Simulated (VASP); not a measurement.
Zr3O, 8 atoms in the cell. The structure is hexagonal, space group P6_322 (No. 182). Conventional cell: a = 5.850 Å, b = 5.850 Å, c = 4.698 Å, α = 90.00°, β = 90.00°, γ = 120.00°. Zr (site symmetry 2) has 2 O at 2.26 Å and 6 Zr at 3.01 to 3.08 Å within 3.1 Å. Within 3.0 Å of O (site symmetry 32) lie 6 Zr at 2.26 Å.  This cell differs from its parent crystal: c/a of the conventional cell at fixed volume 0.8032.

```yaml
Program: VASP 6.6.1
Task: single point
Functional: PBEsol
Potentials_or_basis: VASP PAW PBE potentials, release 64 (Zr_sv, O)
Cutoff: 520 eV
k_mesh: 9 × 9 × 8
Occupations: gaussian, width 0.15 eV
Spin: no spin polarisation
Dipole_correction: no
Further_INCAR_settings: ALGO = Normal; EDIFF = 1e-07; NBANDS = 52
```

Potentials or basis: VASP PAW PBE potentials, release 64 (Zr_sv, O).

Launch:

```bash
$ cat potpaw_PBE.64/Zr_sv/POTCAR potpaw_PBE.64/O/POTCAR > POTCAR
$ mpirun -np 1 vasp_std > vasp.out
```

Hardware: 1 thread of Intel(R) Xeon(R) 6975P-C (Granite Rapids), with other jobs on the host.

How long does it take, and how much memory?

It took 3.9 min on 1 thread of Intel(R) Xeon(R) 6975P-C (Granite Rapids), with other jobs on the host, peak memory 0.46 GiB. Counts: scf iterations 15, k points 60.
